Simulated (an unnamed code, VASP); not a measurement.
One calculation of Mg2Be, two programs

```
Mg Be
1.0
    -2.10512    2.10512    5.29145
     2.10512   -2.10512    5.29145
     2.10512    2.10512   -5.29145
Mg Be
4 2
Direct
  0.20660 0.20660 0.00000
  0.95660 0.45660 0.50000
  0.54340 0.04340 0.50000
  0.79340 0.79340 0.00000
  0.00000 0.00000 0.00000
  0.75000 0.25000 0.50000
```

Alike in both runs: task relaxation of cell and atoms; functional PBE; k mesh 6 × 6 × 6; occupations gaussian, width 0.1 eV; no spin polarisation.

|  | VASP | unnamed code |
| --- | --- | --- |
| version | VASP 6.6.1 | unnamed code |
| potentials or method | VASP PAW PBE potentials, release 64 (Mg, Be), cutoff 600 eV | scalar-relativistic, plane waves, PAW |
| valence electrons in the cell | 12 | 44 |

|  | VASP | unnamed code | unnamed code less VASP |
| --- | --- | --- | --- |
| gap on the k mesh at the Fermi level, each at its own relaxed structure (eV) | none | none | - |
| relaxed volume (Å³/atom) | 20.09 | 20.35 | +0.260 |
| relaxed cell length with the largest relative difference (Å) | 5.992 | 6.040 | +0.0473 |

A gap of «none» marks a metal or a gap that the smearing closes. VASP's potentials hold 12 valence electrons a cell and the unnamed code's 44, so a difference there can come from the potentials and not from the codes.

Noted on VASP's run: the volume moved by over 15 %.

Run times:

- unnamed code: 23 s of wall time on 1 thread of an Intel Xeon 6975P-C (Granite Rapids), started by `dft run input.yaml --threads 1 --pin off --max-ram 2560MiB --backend cpu --events-out ev --progress --plain --runs-dir out`.

Each run was timed once on a host shared with other jobs, which can slow it. The unnamed code's time covers its whole relaxation, of 11 steps. The unnamed code was a development build. These times show the scale of the cost.
